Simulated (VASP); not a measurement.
# Ag (Fm-3m) in VASP: further runs

Runs on Ag. Level: PBE. Tasks: single point.

Program: VASP 6.6.1. These are calculated values, not measurements. Logs are shortened: lines on timing, memory, paths and dates and some standing lists are left out, and cuts for length are marked.

### 1 The cell of the first run

It takes space group Fm-3m (No. 225, cubic). Conventional cell: a = 4.148 Å, b = 4.148 Å, c = 4.148 Å, α = 90.00°, β = 90.00°, γ = 90.00°. Within 3.9 Å of Ag (site symmetry m-3m) lie 12 Ag at 2.93 Å.

### 2 Single point, PBE

Input file INCAR:

```
  PREC = Accurate
  ENCUT = 500
  EDIFF = 1E-6
  ISMEAR = 0
  SIGMA = 0.3
  LREAL = F
  LASPH = T
  NELM = 120
  ALGO = Normal
  ISIF = 2
  LWAVE = F
  LCHARG = F
  GGA = PE
  NBANDS = 12
  GGA_COMPAT = F
```

Input file KPOINTS:

```
regular mesh
0
Gamma
  20 20 20
```

Input file POSCAR:

```
Ag
1.0
    0.0000000000      2.0739793386      2.0739793386
    2.0739793386      0.0000000000      2.0739793386
    2.0739793386      2.0739793386      0.0000000000
Ag
1
Direct
    0.0000000000      0.0000000000      0.0000000000
```

Potentials or basis: VASP PAW PBE potentials, release 64 (Ag).

On the command line:

```console
cat potpaw_PBE.64/Ag/POTCAR > POTCAR
mpirun -np 1 vasp_std > vasp.out
```

OUTCAR:

```text
PREC = Accurate
   ENCUT = 500
   EDIFF = 1E-6
   ISMEAR = 0
   LREAL = F
   LASPH = T
   NELM = 120
   ISIF = 2
   GGA = PE

 ion  position               nearest neighbor table
   1  0.000  0.000  0.000-

  LATTYP: Found a face centered cubic cell.
 ALAT       =     4.1479586772

  Lattice vectors:

 A1 = (   0.0000000000,   2.0739793386,   2.0739793386)
 A2 = (   2.0739793386,   0.0000000000,   2.0739793386)
 A3 = (   2.0739793386,   2.0739793386,   0.0000000000)

Analysis of symmetry for initial positions (statically):
=====================================================================
 Subroutine PRICEL returns:
 Original cell was already a primitive cell.

 Routine SETGRP: Setting up the symmetry group for a
 face centered cubic supercell.

 Subroutine GETGRP returns: Found 48 space group operations
 (whereof 48 operations were pure point group operations)
 out of a pool of 48 trial point group operations.

The static configuration has the point symmetry O_h .

Analysis of symmetry for dynamics (positions and initial velocities):
=====================================================================
 Subroutine PRICEL returns:
 Original cell was already a primitive cell.

 Routine SETGRP: Setting up the symmetry group for a
 face centered cubic supercell.

 Subroutine GETGRP returns: Found 48 space group operations
 (whereof 48 operations were pure point group operations)
 out of a pool of 48 trial point group operations.

The dynamic configuration has the point symmetry O_h .

 Subroutine INISYM returns: Found 48 space group operations
 (whereof 48 operations are pure point group operations),
 and found     1 'primitive' translations

----------------------------------------------------------------------------------------

                                     Primitive cell

  volume of cell :      17.8420

  direct lattice vectors                    reciprocal lattice vectors
     0.000000000  2.073979339  2.073979339    -0.241082440  0.241082440  0.241082440
     2.073979339  0.000000000  2.073979339     0.241082440 -0.241082440  0.241082440
     2.073979339  2.073979339  0.000000000     0.241082440  0.241082440 -0.241082440

  length of vectors
     2.933049709  2.933049709  2.933049709     0.417567035  0.417567035  0.417567035

  position of ions in fractional coordinates (direct lattice)
     0.000000000  0.000000000  0.000000000

  ion indices of the primitive-cell ions
   primitive index   ion index
                 1           1

----------------------------------------------------------------------------------------

 KPOINTS: regular mesh

Automatic generation of k-mesh.
 Grid dimensions read from file:
 generate k-points for:   20   20   20

 Generating k-lattice:

  Cartesian coordinates                     Fractional coordinates (reciprocal lattice)
    -0.012054122  0.012054122  0.012054122     0.050000000  0.000000000  0.000000000
     0.012054122 -0.012054122  0.012054122     0.000000000  0.050000000  0.000000000
     0.012054122  0.012054122 -0.012054122     0.000000000  0.000000000  0.050000000

  Length of vectors
     0.020878352  0.020878352  0.020878352

  Shift w.r.t. Gamma in fractional coordinates (k-lattice)
     0.000000000  0.000000000  0.000000000

 Subroutine IBZKPT returns following result:
 ===========================================

 Found    256 irreducible k-points:

 Following reciprocal coordinates:
            Coordinates               Weight
  0.000000  0.000000  0.000000      1.000000
  0.050000  0.000000  0.000000      8.000000
  0.100000  0.000000  0.000000      8.000000
  0.150000  0.000000  0.000000      8.000000
  0.200000  0.000000  0.000000      8.000000
  0.250000  0.000000  0.000000      8.000000
[... 16 lines left out ...]
 -0.400000  0.050000  0.000000     24.000000
 -0.350000  0.050000  0.000000     24.000000
 [... further k-points ...]
   k-points           NKPTS =    256   k-points in BZ     NKDIM =    256   number of bands    NBANDS=     12
   number of dos      NEDOS =    301   number of ions     NIONS =      1
   total plane-waves  NPLWV =  13824
   dimension x,y,z NGX =    24 NGY =   24 NGZ =   24
   dimension x,y,z NGXF=    48 NGYF=   48 NGZF=   48
   ions per type =               1
   NGX,Y,Z   is equivalent  to a cutoff of  13.60, 13.60, 13.60 a.u.
   NGXF,Y,Z  is equivalent  to a cutoff of  27.21, 27.21, 27.21 a.u.
 SYSTEM =  unknown system
   PREC   = accura    normal or accurate (medium, high low for compatibility)
   ISTART =      0    job   : 0-new  1-cont  2-samecut
   ICHARG =      2    charge: 1-file 2-atom 10-const
   ISPIN  =      1    spin polarized calculation?
   LNONCOLLINEAR =      F non collinear calculations
   LSORBIT =      F    spin-orbit coupling
   LASPH  =      T    aspherical Exc in radial PAW
   ENCUT  =  500.0 eV  36.75 Ry    6.06 a.u.   5.35  5.35  5.35*2*pi/ulx,y,z
   NELM   =    120;   NELMIN=  2; NELMDL= -5     # of ELM steps
   EDIFF  = 0.1E-05   stopping-criterion for ELM
   LREAL  =      F    real-space projection
[... 7 lines left out ...]
   TEBEG  =    0.0;   TEEND  =   0.0 temperature during run
   PSTRESS=    0.0 pullay stress
   NELECT =      11.0000    total number of electrons
   NUPDOWN=      -1.0000    fix difference up-down
   EMIN   =  10.00;   EMAX   =-10.00  energy-range for DOS
   EFERMI =   0.00;   METHOD = LEGACY
   ISMEAR =     0;   SIGMA  =   0.30  broadening in eV -4-tet -1-fermi 0-gaus
   EFERMI_NEDOS =   21; number of points for ismear=-14 and -15
   IALGO  =     38    algorithm
   IMIX   =      4    mixing-type and parameters
     AMIX     =   0.40;   BMIX     =  1.00
     AMIX_MAG =   1.60;   BMIX_MAG =  1.00
  volume/ion in A,a.u.               =      17.84       120.40
  Fermi-wavevector in a.u.,A,eV,Ry     =   1.393343  2.633036 26.414406  1.941404
  Thomas-Fermi vector in A             =   2.516998
   LORBIT       =      0    0 simple, 1 ext, 2 COOP (PROOUT), +10 PAW based schemes
   GGA     = PE    functional components
   LHFCALC =     F    Hartree Fock is set to
   AEXX    =    0.0000 exact exchange contribution
   IVDW    =     0    specifies the selected vdW correction
   LEPSILON=     F    determine dielectric tensor
   LRPA    =     F    only Hartree local field effects (RPA)
 non-spin polarized calculation
 Gauss-broadening in eV      SIGMA  =   0.30
  energy-cutoff  :      500.00
  volume of cell :       17.84
 maximum number of plane-waves:       467
 NGX is ok and might be reduce to    24

 number of electron      11.0000000 magnetization

 Free energy of the ion-electron system (eV)
  ---------------------------------------------------
  ext. energy  EPLUGINS =         0.00000000
  ---------------------------------------------------
  free energy    TOTEN  =        -2.72507877 eV

  energy without entropy =       -2.71465658  energy(sigma->0) =       -2.71986768

 E-fermi :   7.8389     XC(G=0): -11.9408

 val. band max:        7.7425379337   @ k =   0.5000   0.3500   0.1500
 cond. band min:       7.8428345198   @ k =   0.5000   0.3000   0.1000
 fundamental gap:      0.1002965861
 Fermi energy:         7.8388712774

 k-point     1 :       0.0000    0.0000    0.0000
  band No.  band energies     occupation
      1       0.3751      2.00000
      2       3.1679      2.00000
      3       3.1679      2.00000
      4       3.1679      2.00000
      5       4.1214      2.00000
      6       4.1214      2.00000
      7      23.7344      0.00000
      8      27.0441      0.00000
      9      27.0441      0.00000
     10      27.0441      0.00000
     11      31.7439      0.00000
     12      32.6029      0.00000

 k-point     2 :       0.0500    0.0000    0.0000
  band No.  band energies     occupation
      1       0.4507      2.00000
      2       3.1512      2.00000
      3       3.1883      2.00000
      4       3.1883      2.00000
      5       4.1136      2.00000
      6       4.1136      2.00000
      7      23.7412      0.00000
      8      26.3403      0.00000
      9      27.0646      0.00000
     10      27.0646      0.00000
     11      31.8064      0.00000
     12      32.5340      0.00000

 k-point     3 :       0.1000    0.0000    0.0000
  band No.  band energies     occupation
      1       0.6713      2.00000
      2       3.1101      2.00000
      3       3.2431      2.00000
      4       3.2431      2.00000
      5       4.0966      2.00000
      6       4.0966      2.00000
      7      23.5423      0.00000
      8      25.0882      0.00000
      9      27.1121      0.00000
     10      27.1121      0.00000
     11      31.1065      0.00000
     12      32.2812      0.00000

 k-point     4 :       0.1500    0.0000    0.0000
  band No.  band energies     occupation
      1       1.0116      2.00000
      2       3.0775      2.00000
      3       3.3111      2.00000
      4       3.3111      2.00000
      5       4.0914      2.00000
      6       4.0914      2.00000
      7      22.3313      0.00000
      8      24.5914      0.00000
      9      27.1443      0.00000
     10      27.1443      0.00000
     11      30.4091      0.00000
     12      31.7925      0.00000

 k-point     5 :       0.2000    0.0000    0.0000
  band No.  band energies     occupation
      1       1.4030      2.00000
      2       3.1318      2.00000
      3       3.3568      2.00000
      4       3.3568      2.00000
      5       4.1315      2.00000
      6       4.1315      2.00000
      7      20.5238      0.00000
      8      24.4817      0.00000
      9      27.0927      0.00000
     10      27.0927      0.00000
     11      30.0790      0.00000
     12      31.1742      0.00000

 k-point     6 :       0.2500    0.0000    0.0000
  band No.  band energies     occupation
      1       1.7020      2.00000
      2       3.3540      2.00000
      3       3.3540      2.00000
      4       3.4254      2.00000
      5       4.2386      2.00000
      6       4.2386      2.00000
      7      18.6162      0.00000
      8      24.2570      0.00000
      9      26.8842      0.00000
     10      26.8842      0.00000
     11      30.2326      0.00000
     12      30.6303      0.00000

 k-point     7 :       0.3000    0.0000    0.0000
  band No.  band energies     occupation
      1       1.8094      2.00000
      2       3.3108      2.00000
      3       3.3108      2.00000
      4       4.0613      2.00000
      5       4.3965      2.00000
      6       4.3965      2.00000
      7      16.7221      0.00000
      8      23.9081      0.00000
      9      26.5048      0.00000
     10      26.5048      0.00000
     11      30.2820      0.00000
     12      30.2820      0.00000

 k-point     8 :       0.3500    0.0000    0.0000
  band No.  band energies     occupation
      1       1.7967      2.00000
      2       3.2523      2.00000
      3       3.2523      2.00000
      4       4.5679      2.00000
      5       4.5679      2.00000
      6       4.9609      2.00000
      7      14.9001      0.00000
      8      23.5378      0.00000
      9      26.0400      0.00000
     10      26.0400      0.00000
     11      30.1138      0.00000
     12      30.1138      0.00000
[... 166 lines left out ...]
 k-point    20 :       0.4500    0.0500    0.0000
  band No.  band energies     occupation
      1       1.7627      2.00000
      2       3.1425      2.00000
      3       3.2103      2.00000
      4       4.5971      2.00000
      5       4.8334      2.00000
      6       6.8987      1.99999
      7      12.2688      0.00000
      8      23.0277      0.00000
      9      24.8066      0.00000
     10      25.1946      0.00000
     11      30.2766      0.00000
     12      30.4488      0.00000

 k-point    21 :       0.5000    0.0500    0.0000
  band No.  band energies     occupation
      1       1.7388      2.00000
      2       3.1239      2.00000
      3       3.1850      2.00000
      4       4.7039      2.00000
      5       4.8584      2.00000
      6       7.6734      1.56454
      7      11.2709      0.00000
      8      22.9040      0.00000
      9      24.7984      0.00000
     10      24.9009      0.00000
     11      30.3180      0.00000
     12      30.3719      0.00000

 k-point    22 :      -0.4500    0.0500    0.0000
  band No.  band energies     occupation
      1       1.7444      2.00000
      2       3.1327      2.00000
      3       3.1847      2.00000
      4       4.7216      2.00000
      5       4.8111      2.00000
      6       7.4876      1.90225
      7      11.5043      0.00000
      8      22.9000      0.00000
      9      24.6252      0.00000
     10      25.2055      0.00000
     11      30.1942      0.00000
     12      30.4221      0.00000

 k-point    23 :      -0.4000    0.0500    0.0000
  band No.  band energies     occupation
      1       1.7780      2.00000
      2       3.1668      2.00000
      3       3.2100      2.00000
      4       4.6432      2.00000
      5       4.6973      2.00000
      6       6.5695      2.00000
      7      12.7462      0.00000
      8      23.0103      0.00000
      9      24.6734      0.00000
     10      25.7248      0.00000
     11      30.0653      0.00000
     12      30.4080      0.00000

 k-point    24 :      -0.3500    0.0500    0.0000
  band No.  band energies     occupation
      1       1.8278      2.00000
      2       3.2196      2.00000
      3       3.2571      2.00000
      4       4.4455      2.00000
      5       4.5337      2.00000
      6       5.5875      2.00000
      7      14.3658      0.00000
      8      23.2166      0.00000
      9      24.9211      0.00000
     10      26.4363      0.00000
     11      29.9296      0.00000
     12      30.2622      0.00000

 [... further k-points ...]
[... 5 lines left out ...]
  --------------------------------------------------------------------------------------
  -------------------------------------------------------------------------------------
  Total       -0.0082473     -0.0082473     -0.0082473      0.0000000     -0.0000000     -0.0000000
  in kB       -0.7405927     -0.7405927     -0.7405927      0.0000000     -0.0000000     -0.0000000
  external PRESSURE =      -0.7405927 kB  Pullay stress =       0.0000000 kB

 VOLUME and BASIS-vectors are now :
 -----------------------------------------------------------------------------
  energy-cutoff  :      500.00
  volume of cell :       17.84
      direct lattice vectors                 reciprocal lattice vectors
     0.000000000  2.073979339  2.073979339    -0.241082440  0.241082440  0.241082440
     2.073979339  0.000000000  2.073979339     0.241082440 -0.241082440  0.241082440
     2.073979339  2.073979339  0.000000000     0.241082440  0.241082440 -0.241082440

 POSITION                                       TOTAL-FORCE (eV/Angst)
 -----------------------------------------------------------------------------------
      0.00000      0.00000      0.00000         0.000000      0.000000      0.000000
 -----------------------------------------------------------------------------------
    total drift:                               -0.000000      0.000000      0.000000

  FREE ENERGIE OF THE ION-ELECTRON SYSTEM (eV)
  ---------------------------------------------------
  free  energy   TOTEN  =        -2.7250787735 eV

  energy  without entropy=       -2.7146565818  energy(sigma->0) =       -2.71986768
```

Run time: 40 s. Hardware: 1 thread of Intel Xeon 8481C, shared host; peak memory 0.18 GiB.

Results:

* Free energy: -2.7251 eV
* Pressure: -0.1 GPa
* Band gap on the k mesh: zero (an odd number of electrons rules out a gap without spin polarisation)

Caveat: so wide a smearing shifts energies and pressures.

### 3 Single point, PBE

Input file INCAR:

```
SYSTEM = Ag
PREC = Accurate
ENCUT = 500
EDIFF = 1E-6
ISMEAR = 0
SIGMA = 0.3
LREAL = .False.
LASPH = .True.
NELM = 120
ALGO = Normal
ISIF = 2
LWAVE = .False.
LCHARG = .False.
GGA = PE
NBANDS = 12
GGA_COMPAT = .False.
```

Input file KPOINTS:

```
Automatic mesh
0
Gamma
  18 18 18
  0 0 0
```

Input file POSCAR:

```
Ag
1.0
    0.0000000000      2.0742366134      2.0742366134
    2.0742366134      0.0000000000      2.0742366134
    2.0742366134      2.0742366134      0.0000000000
Ag
1
Direct
    0.0000000000      0.0000000000      0.0000000000
```

Potentials or basis: VASP PAW PBE potentials, release 64 (Ag).

On the command line:

```console
cat potpaw_PBE.64/Ag/POTCAR > POTCAR
mpirun -np 1 vasp_std > vasp.out
```

Run time: 14 s. Hardware: 1 thread of Intel Xeon 8481C, shared host; peak memory 0.16 GiB.

It converged, with:

| Quantity | Value |
| --- | --- |
| Free energy | -2.7253 eV |
| Pressure | -0.1 GPa |
| Band gap on the k mesh | zero (an odd number of electrons rules out a gap without spin polarisation) |

Levels at points of the mesh, in eV from the Fermi level:
| k point | band 3 | band 4 | band 5 | band 6 | band 7 | band 8 | band 9 | band 10 |
| --- | --- | --- | --- | --- | --- | --- | --- | --- |
| (0.00, 0.00, 0.00) | -4.65 | -4.65 | -3.70 | -3.70 | 15.91 | 19.22 | 19.22 | 19.22 |
| (0.50, 0.00, 0.00) | -4.67 | -2.96 | -2.96 | -0.28 | 3.35 | 15.14 | 17.39 | 17.39 |
| (0.50, 0.50, 0.00) | -2.99 | -2.77 | -2.77 | 1.64 | 6.39 | 10.43 | 10.43 | 16.64 |

Caveat: so wide a smearing shifts energies and pressures.

The gap in the log of VASP goes by the Fermi energy; the results here count the filled bands.